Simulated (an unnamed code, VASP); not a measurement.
## Hf3N4: VASP beside the unnamed code

```
Hf N
1.0
    -3.35372    3.35372    3.35372
     3.35372   -3.35372    3.35372
     3.35372    3.35372   -3.35372
Hf N
6 8
Direct
  0.87500 0.25000 0.12500
  0.12500 0.87500 0.25000
  0.37500 0.62500 0.75000
  0.25000 0.12500 0.87500
  0.75000 0.37500 0.62500
  0.62500 0.75000 0.37500
  0.50000 0.00000 0.62973
  0.12973 0.50000 0.00000
  0.37027 0.37027 0.37027
  0.00000 0.12973 0.50000
  0.87027 0.87027 0.87027
  0.00000 0.62973 0.50000
  0.50000 0.00000 0.12973
  0.62973 0.50000 0.00000
```

Alike in both runs: task single point; functional PBE; k mesh 6 × 6 × 6; occupations fermi-dirac, width 0.02 eV; non-collinear spin, spin-orbit coupling.

|  | VASP | unnamed code |
| --- | --- | --- |
| version | VASP 6.6.1 | unnamed code |
| potentials or method | VASP PAW PBE potentials, release 64 (Hf_pv, N) | plane waves, PAW |
| plane-wave cutoff (eV) | 600 | 420 |
| valence electrons in the cell | 100 | 196 |

|  | VASP | unnamed code | unnamed code less VASP |
| --- | --- | --- | --- |
| pressure (GPa) | 1.6 | 4.0 | +2.38 |
| rms of the force components (eV/Å) | 0.053 | 0.068 | +0.0148 |

Atom by atom the forces differ by 0.015 eV/Å (rms over components). VASP's potentials hold 100 valence electrons a cell and the unnamed code's 196, so a difference there can come from the potentials and not from the codes.

Run times:

|  | VASP | unnamed code |
| --- | --- | --- |
| wall time | not given | 11 s |
| run on | 4 cores (one MPI rank each) | 2 threads |
| processor | AMD EPYC 9R45 (Zen 5) | AMD EPYC 7R13 (Zen 3) |
| GPUs | none | 1 NVIDIA H100 GPU |
| launch command | `mpirun -np 4 vasp_ncl > vasp.out` | not recorded |

Each run was timed once on a shared host, so it is rough. A run may also have computed things that aren't shown. The unnamed code was a development build. These times show the scale of the cost.
